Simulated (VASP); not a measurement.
# BaHfRe3B (P4/mmm) in VASP: single point with PBE

Aim: the single point of BaHfRe3B with PBE.

Program: VASP 6.6.1. These are calculated values, not measurements. Logs are shortened: lines on timing, memory, paths and dates and some standing lists are left out, and cuts for length are marked.

**1. The cell of the first run**

The structure is tetragonal, space group P4/mmm (No. 123). Conventional cell: a = 5.254 Å, b = 5.254 Å, c = 4.861 Å, α = 90.00°, β = 90.00°, γ = 90.00°. Ba (site symmetry 4/mmm) has 6 Re at 2.43 to 2.63 Å within 3.2 Å. Hf (site symmetry 4/mmm) has 2 B at 2.43 Å and 4 Re at 2.63 Å within 3.2 Å. Within 3.8 Å of Re (site symmetry mmm) lie 2 Ba at 2.63 Å and 2 Hf at 2.63 Å and 8 Re at 3.58 to 3.71 Å and 4 B at 3.58 Å. Within 3.2 Å of Re (site symmetry 4/mmm) lie 2 Ba at 2.43 Å. B (site symmetry 4/mmm) has 2 Hf at 2.43 Å within 3.2 Å.

The cell was generated, and may not be a known phase.

**2. Single point, PBE**

INCAR reads:

```
  ALGO = Normal
  EDIFF = 1E-6
  ENCUT = 600
  GGA = PE
  GGA_COMPAT = False
  ISIF = 2
  ISMEAR = 0
  LASPH = True
  LCHARG = True
  LELF = True
  LREAL = False
  LVHAR = True
  LWAVE = False
  NBANDS = 31
  NELM = 120
  PREC = Accurate
  SIGMA = 0.2
```

KPOINTS reads:

```
k-points
0
Gamma
  3 3 3
```

POSCAR reads:

```
BaHfRe3B
1.0
    5.2535718531      0.0000000000      0.0000000000
    0.0000000000      5.2535718531      0.0000000000
    0.0000000000      0.0000000000      4.8611358370
Ba Hf Re B
1 1 3 1
Direct
    0.5000000000      0.5000000000      0.0000000000
    0.0000000000      0.0000000000      0.0000000000
    0.0000000000      0.5000000000      0.0000000000
    0.5000000000      0.0000000000      0.0000000000
    0.5000000000      0.5000000000      0.5000000000
    0.0000000000      0.0000000000      0.5000000000
```

Potentials or basis: VASP PAW PBE potentials, release 64 (Ba_sv, Hf_pv, Re, B).

On the command line:

```bash
$ cat potpaw_PBE.64/Ba_sv/POTCAR potpaw_PBE.64/Hf_pv/POTCAR potpaw_PBE.64/Re/POTCAR potpaw_PBE.64/B/POTCAR > POTCAR
$ mpirun -np 1 vasp_std > vasp.out
```

OUTCAR:

```text
EDIFF = 1E-6
   ENCUT = 600
   GGA = PE
   ISIF = 2
   ISMEAR = 0
   LASPH = True
   LREAL = False
   NELM = 120
   PREC = Accurate

 ion  position               nearest neighbor table
   1  0.500  0.500  0.000-   5 2.43   5 2.43   3 2.63   4 2.63   4 2.63   3 2.63   2 3.71   2 3.71
                             2 3.71   2 3.71
   2  0.000  0.000  0.000-   6 2.43   6 2.43   3 2.63   4 2.63   3 2.63   4 2.63   1 3.71   1 3.71
                             1 3.71   1 3.71
   3  0.000  0.500  0.000-   1 2.63   2 2.63   2 2.63   1 2.63
   4  0.500  0.000  0.000-   1 2.63   2 2.63   1 2.63   2 2.63
   5  0.500  0.500  0.500-   1 2.43   1 2.43
   6  0.000  0.000  0.500-   2 2.43   2 2.43

  LATTYP: Found a simple tetragonal cell.
 ALAT       =     5.2535718531
 C/A-ratio  =     0.9253011043

  Lattice vectors:

 A1 = (   5.2535718531,   0.0000000000,   0.0000000000)
 A2 = (   0.0000000000,   5.2535718531,   0.0000000000)
 A3 = (   0.0000000000,   0.0000000000,   4.8611358370)

Analysis of symmetry for initial positions (statically):
=====================================================================
 Subroutine PRICEL returns:
 Original cell was already a primitive cell.

 Routine SETGRP: Setting up the symmetry group for a
 simple tetragonal supercell.

 Subroutine GETGRP returns: Found 16 space group operations
 (whereof 16 operations were pure point group operations)
 out of a pool of 16 trial point group operations.

The static configuration has the point symmetry D_4h.

Analysis of symmetry for dynamics (positions and initial velocities):
=====================================================================
 Subroutine PRICEL returns:
 Original cell was already a primitive cell.

 Routine SETGRP: Setting up the symmetry group for a
 simple tetragonal supercell.

 Subroutine GETGRP returns: Found 16 space group operations
 (whereof 16 operations were pure point group operations)
 out of a pool of 16 trial point group operations.

The dynamic configuration has the point symmetry D_4h.

 Subroutine INISYM returns: Found 16 space group operations
 (whereof 16 operations are pure point group operations),
 and found     1 'primitive' translations

----------------------------------------------------------------------------------------

                                     Primitive cell

  volume of cell :     134.1674

  direct lattice vectors                    reciprocal lattice vectors
     5.253571853  0.000000000  0.000000000     0.190346688  0.000000000  0.000000000
     0.000000000  5.253571853  0.000000000     0.000000000  0.190346688  0.000000000
     0.000000000  0.000000000  4.861135837     0.000000000  0.000000000  0.205713239

  length of vectors
     5.253571853  5.253571853  4.861135837     0.190346688  0.190346688  0.205713239

  position of ions in fractional coordinates (direct lattice)
     0.500000000  0.500000000  0.000000000
     0.000000000  0.000000000  0.000000000
     0.000000000  0.500000000  0.000000000
     0.500000000  0.000000000  0.000000000
     0.500000000  0.500000000  0.500000000
     0.000000000  0.000000000  0.500000000

  ion indices of the primitive-cell ions
   primitive index   ion index
                 1           1
                 2           2
                 3           3
                 4           4
                 5           5
                 6           6

----------------------------------------------------------------------------------------

 KPOINTS: k-points

Automatic generation of k-mesh.
 Grid dimensions read from file:
 generate k-points for:    3    3    3

 Generating k-lattice:

  Cartesian coordinates                     Fractional coordinates (reciprocal lattice)
     0.063448896  0.000000000  0.000000000     0.333333333  0.000000000  0.000000000
     0.000000000  0.063448896  0.000000000     0.000000000  0.333333333  0.000000000
     0.000000000  0.000000000  0.068571080     0.000000000  0.000000000  0.333333333

  Length of vectors
     0.063448896  0.063448896  0.068571080

  Shift w.r.t. Gamma in fractional coordinates (k-lattice)
     0.000000000  0.000000000  0.000000000

 Subroutine IBZKPT returns following result:
 ===========================================

 Found      6 irreducible k-points:

 Following reciprocal coordinates:
            Coordinates               Weight
  0.000000  0.000000  0.000000      1.000000
  0.333333  0.000000  0.000000      4.000000
  0.333333  0.333333  0.000000      4.000000
  0.000000  0.000000  0.333333      2.000000
  0.333333  0.000000  0.333333      8.000000
  0.333333  0.333333  0.333333      8.000000
   k-points           NKPTS =      6   k-points in BZ     NKDIM =      6   number of bands    NBANDS=     31
   number of dos      NEDOS =    301   number of ions     NIONS =      6
   total plane-waves  NPLWV =  70560
   dimension x,y,z NGX =    42 NGY =   42 NGZ =   40
   dimension x,y,z NGXF=    84 NGYF=   84 NGZF=   80
   ions per type =               1   1   3   1
   NGX,Y,Z   is equivalent  to a cutoff of  13.29, 13.29, 13.68 a.u.
   NGXF,Y,Z  is equivalent  to a cutoff of  26.58, 26.58, 27.36 a.u.
 SYSTEM =  unknown system
   PREC   = accura    normal or accurate (medium, high low for compatibility)
   ISTART =      0    job   : 0-new  1-cont  2-samecut
   ICHARG =      2    charge: 1-file 2-atom 10-const
   ISPIN  =      1    spin polarized calculation?
   LNONCOLLINEAR =      F non collinear calculations
   LSORBIT =      F    spin-orbit coupling
   LASPH  =      T    aspherical Exc in radial PAW
   ENCUT  =  600.0 eV  44.10 Ry    6.64 a.u.  10.49 10.49  9.71*2*pi/ulx,y,z
   NELM   =    120;   NELMIN=  2; NELMDL= -5     # of ELM steps
   EDIFF  = 0.1E-05   stopping-criterion for ELM
   LREAL  =      F    real-space projection
   EDIFFG = 0.1E-04   stopping-criterion for IOM
   NSW    =      0    number of steps for IOM
   IBRION =     -1    ionic relax: 0-MD 1-quasi-New 2-CG
   NFREE  =      0    steps in history (QN), initial steepest desc. (CG)
   ISIF   =      2    stress and relaxation
   ISYM   =      2    0-nonsym 1-usesym 2-fastsym
   POTIM  = 0.5000    time-step for ionic-motion
   TEBEG  =    0.0;   TEEND  =   0.0 temperature during run
   PSTRESS=    0.0 pullay stress
   NELECT =      44.0000    total number of electrons
   NUPDOWN=      -1.0000    fix difference up-down
   EMIN   =  10.00;   EMAX   =-10.00  energy-range for DOS
   EFERMI =   0.00;   METHOD = LEGACY
   ISMEAR =     0;   SIGMA  =   0.20  broadening in eV -4-tet -1-fermi 0-gaus
   EFERMI_NEDOS =   21; number of points for ismear=-14 and -15
   IALGO  =     38    algorithm
   IMIX   =      4    mixing-type and parameters
     AMIX     =   0.40;   BMIX     =  1.00
     AMIX_MAG =   1.60;   BMIX_MAG =  1.00
  volume/ion in A,a.u.               =      22.36       150.90
  Fermi-wavevector in a.u.,A,eV,Ry     =   1.128955  2.133416 17.341166  1.274540
  Thomas-Fermi vector in A             =   2.265647
   LORBIT       =      0    0 simple, 1 ext, 2 COOP (PROOUT), +10 PAW based schemes
   GGA     = PE    functional components
   LHFCALC =     F    Hartree Fock is set to
   AEXX    =    0.0000 exact exchange contribution
   IVDW    =     0    specifies the selected vdW correction
   LEPSILON=     F    determine dielectric tensor
   LRPA    =     F    only Hartree local field effects (RPA)
 non-spin polarized calculation
 Gauss-broadening in eV      SIGMA  =   0.20
  energy-cutoff  :      600.00
  volume of cell :      134.17
 maximum number of plane-waves:      4493
 NGX is ok and might be reduce to    42

 number of electron      43.9999998 magnetization

 Free energy of the ion-electron system (eV)
  ---------------------------------------------------
  ext. energy  EPLUGINS =         0.00000000
  ---------------------------------------------------
  free energy    TOTEN  =       -35.09269543 eV

  energy without entropy =      -34.84233348  energy(sigma->0) =      -34.96751446

 E-fermi :   3.2455     XC(G=0): -10.6256

 val. band max:        3.2246325873   @ k =   0.3333   0.3333   0.0000
 cond. band min:       3.2779215417   @ k =   0.0000   0.0000   0.0000
 fundamental gap:      0.0532889545
 Fermi energy:         3.2454919847

 k-point     1 :       0.0000    0.0000    0.0000
  band No.  band energies     occupation
      1     -26.3011      2.00000
      2     -26.3011      2.00000
      3     -26.1538      2.00000
      4     -24.6327      2.00000
      5      -9.8718      2.00000
      6      -9.8500      2.00000
[... 23 lines left out ...]
     30       8.3318      0.00000
     31       8.5104      0.00000

 k-point     2 :       0.3333    0.0000    0.0000
  band No.  band energies     occupation
      1     -26.3491      2.00000
      2     -26.3022      2.00000
      3     -26.1549      2.00000
      4     -24.5760      2.00000
      5     -10.4881      2.00000
      6      -9.9061      2.00000
[... 23 lines left out ...]
     30       6.0711      0.00000
     31       6.9284      0.00000

 k-point     3 :       0.3333    0.3333    0.0000
  band No.  band energies     occupation
      1     -26.3495      2.00000
      2     -26.3488      2.00000
      3     -26.1559      2.00000
      4     -24.5224      2.00000
      5     -10.5139      2.00000
      6     -10.5075      2.00000
[... 23 lines left out ...]
     30       5.7766      0.00000
     31       5.9973      0.00000

 k-point     4 :       0.0000    0.0000    0.3333
  band No.  band energies     occupation
      1     -26.3008      2.00000
      2     -26.3008      2.00000
      3     -26.1552      2.00000
      4     -24.4724      2.00000
      5     -11.1027      2.00000
      6      -9.9412      2.00000
[... 23 lines left out ...]
     30       7.5516      0.00000
     31       7.5516      0.00000

 k-point     5 :       0.3333    0.0000    0.3333
  band No.  band energies     occupation
      1     -26.3486      2.00000
      2     -26.3019      2.00000
      3     -26.1562      2.00000
      4     -24.4145      2.00000
      5     -11.1280      2.00000
      6     -10.5651      2.00000
[... 23 lines left out ...]
     30       5.6953      0.00000
     31       6.2099      0.00000

 k-point     6 :       0.3333    0.3333    0.3333
  band No.  band energies     occupation
      1     -26.3492      2.00000
      2     -26.3485      2.00000
      3     -26.1573      2.00000
      4     -24.3596      2.00000
      5     -11.1527      2.00000
      6     -10.5907      2.00000
[... 23 lines left out ...]
     30       5.2033      0.00000
     31       6.6088      0.00000

------------------------ aborting loop because EDIFF is reached ----------------------------------------

  FORCE on cell =-STRESS in cart. coord.  units (eV):
  Direction    XX          YY          ZZ          XY          YZ          ZX
  --------------------------------------------------------------------------------------
  -------------------------------------------------------------------------------------
  Total        4.4766955      4.4766955      6.3067126      0.0000000     -0.0000000     -0.0000000
  in kB       53.4590246     53.4590246     75.3124044      0.0000000     -0.0000000     -0.0000000
  external PRESSURE =      60.7434846 kB  Pullay stress =       0.0000000 kB

 VOLUME and BASIS-vectors are now :
 -----------------------------------------------------------------------------
  energy-cutoff  :      600.00
  volume of cell :      134.17
      direct lattice vectors                 reciprocal lattice vectors
     5.253571853  0.000000000  0.000000000     0.190346688  0.000000000  0.000000000
     0.000000000  5.253571853  0.000000000     0.000000000  0.190346688  0.000000000
     0.000000000  0.000000000  4.861135837     0.000000000  0.000000000  0.205713239

 POSITION                                       TOTAL-FORCE (eV/Angst)
 -----------------------------------------------------------------------------------
      2.62679      2.62679      0.00000         0.000000      0.000000      0.000000
      0.00000      0.00000      0.00000         0.000000      0.000000      0.000000
      0.00000      2.62679      0.00000         0.000000      0.000000      0.000000
      2.62679      0.00000      0.00000         0.000000      0.000000      0.000000
      2.62679      2.62679      2.43057         0.000000      0.000000      0.000000
      0.00000      0.00000      2.43057         0.000000      0.000000      0.000000
 -----------------------------------------------------------------------------------
    total drift:                                0.000000     -0.000000     -0.000000

  FREE ENERGIE OF THE ION-ELECTRON SYSTEM (eV)
  ---------------------------------------------------
  free  energy   TOTEN  =       -35.0926954348 eV

  energy  without entropy=      -34.8423334781  energy(sigma->0) =      -34.96751446
```

Run time: 2 min. Hardware: 1 thread of Intel Xeon 8481C, shared host; peak memory 0.27 GiB.

Results:

- Free energy: -35.0927 eV
- Pressure: 6.1 GPa
- Band gap on the k mesh: zero (bands 22 and 23 overlap by 0.43 eV)

Stress tensor (GPa, compression positive):
```
5.35 0.00 0.00
0.00 5.35 0.00
0.00 0.00 7.53
```

Caveat: the k points lie up to 0.43 Å⁻¹ apart; spin-orbit coupling is left out, which moves the levels of the heavy elements.

The gap in the log of VASP goes by the Fermi energy; the results here count the filled bands.